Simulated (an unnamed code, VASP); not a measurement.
**Two plane-wave programs on Sc3W**

```xyz
4
Lattice="0.0000 3.4825 3.4825 3.4825 0.0000 3.4825 3.4825 3.4825 0.0000" Properties=species:S:1:pos:R:3 pbc="T T T"
Sc    3.4825    3.4825    3.4825
Sc    1.7412    1.7412    1.7412
Sc    5.2237    5.2237    5.2237
W     0.0000    0.0000    0.0000
```

Alike in both runs: task single point; functional PBE; k mesh 4 × 4 × 4; occupations gaussian, width 0.1 eV; no spin polarisation.

```csv
,VASP,unnamed code
version,VASP 6.6.1,unnamed code
potentials or method,"VASP PAW PBE potentials, release 64 (Sc_sv, W_sv), cutoff 500 eV","scalar-relativistic, plane waves, PAW"
valence electrons in the cell,47,47
```

The unnamed code gave:

| Item | Value |
| --- | --- |
| gap on the k mesh at the Fermi level (eV) | none |
| pressure (GPa) | -3.2 |

Which values does VASP return?

gap on the k mesh at the Fermi level (eV): none; pressure (GPa): -3.1.

A gap of «none» marks a metal or a gap that the smearing closes. The functional is the same, so the differences come from potentials, cutoffs and numerics.

The k mesh is coarse, so the values compare programs but aren't converged. Spin-orbit coupling is off throughout.

Run times:

|  | VASP | unnamed code |
| --- | --- | --- |
| wall time | not given | 0.99 s |
| run on | 1 core | 1 thread |
| processor | Intel Xeon 8259CL | Intel Xeon 6975P-C (Granite Rapids) |
| launch command | `mpirun -np 1 vasp_std > vasp.out` | `dft run input.yaml --threads 1 --pin off --max-ram 2560MiB --backend cpu --events-out ev --progress --plain --runs-dir out` |

Each time is that of a single run on a shared host, so it is rough. A run may also have computed things that aren't shown. The unnamed code was a development build. These times show the scale of the cost.
